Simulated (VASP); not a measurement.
Input of a VASP 6.6.1 run:

File INCAR:

```
PREC = Accurate
ENCUT = 500
EDIFF = 1E-7
ISMEAR = 0
SIGMA = 0.1
LREAL = F
LASPH = T
NELM = 120
ALGO = Normal
ISIF = 3
LWAVE = F
LCHARG = F
GGA = PS
IBRION = 2
NSW = 50
EDIFFG = -0.03
GGA_COMPAT = F
NELMIN = 4
```

The input KPOINTS:

```
regular mesh
0
Gamma
  9 9 4
```

Contents of POSCAR:

```
Cd
1.0
    2.9788700000      0.0000000000      0.0000000000
   -1.4894350000      2.5797770000      0.0000000000
    0.0000000000      0.0000000000      5.6176500000
Cd
2
Direct
    0.3333333333      0.6666666667      0.2500000000
    0.6666666667      0.3333333333      0.7500000000
```

Potentials or basis: VASP PAW PBE potentials, release 64 (Cd).

Command:

```sh
$ cat potpaw_PBE.64/Cd/POTCAR > POTCAR
$ mpirun -np 1 vasp_std > vasp.out
```

Q: Estimate the band gap on the k mesh.

A: Zero (bands 12 and 13 overlap by 4.63 eV).

Q: What does it give for the relaxed cell?

A: a = 2.911 Å, b = 2.911 Å, c = 5.898 Å, α = 90.00°, β = 90.00°, γ = 120.00°.

Q: What does it give for the relaxed volume?

A: 21.64 Å³/atom.

Stress tensor (GPa, compression positive):
```
 0.16  0.00  0.00
 0.00  0.16  0.00
 0.00  0.00 -0.08
```

Caveat: the PAW data sets were made with another functional, which shifts forces and pressure a little.

Run time: the PBEsol cell relaxation behind this (2 atoms in its input) took 2.9 min on one MPI rank of Intel Xeon 8481C. The host was shared with other jobs.
